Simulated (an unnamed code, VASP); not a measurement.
## Al3GaN4: VASP beside the unnamed code

```
Al Ga N
1.0
     2.91463    0.00000    0.00000
     0.00000    2.91463    0.00000
     0.00000    0.00000    8.25881
Al Ga N
3 1 4
Direct
  0.00000 0.00000 0.00000
  0.50000 0.50000 0.24578
  0.50000 0.50000 0.75422
  0.00000 0.00000 0.50000
  0.00000 0.00000 0.75616
  0.50000 0.50000 0.00000
  0.00000 0.00000 0.24384
  0.50000 0.50000 0.50000
```

Alike in both runs: functional PBE; k mesh 6 × 6 × 2; occupations gaussian, width 0.1 eV; no spin polarisation.

The unnamed code relaxed the structure, and its values are those at the end. VASP's run is a single point on that final structure, the one shown.

|  | VASP | unnamed code |
| --- | --- | --- |
| version | VASP 6.6.1 | unnamed code |
| potentials or method | VASP PAW PBE potentials, release 64 (Al, Ga_d, N), cutoff 520 eV | scalar-relativistic, plane waves, PAW |
| valence electrons in the cell | 42 | 42 |

```csv
,VASP,unnamed code,unnamed code less VASP
gap on the k mesh at the Fermi level (eV),2.32,2.33,+0.013
least direct gap on the mesh (eV),2.88,2.89,+0.010
pressure (GPa),0.0,0.0,-0.06
rms of the force components (eV/Å),0.006,0.002,-0.0039
```

Time and hardware:

- unnamed code: 71 s of wall time on 1 thread of an Intel Xeon at 2.5 GHz (Skylake/Cascade Lake), started by `dft run input.yaml --threads 1 --pin off --max-ram 2560MiB --backend cpu --events-out ev --progress --plain --runs-dir out`.

Each run was timed once on a shared host, so it is rough. The unnamed code's time covers its whole relaxation, of 10 steps. The unnamed code was a development build. These times show the scale of the cost.
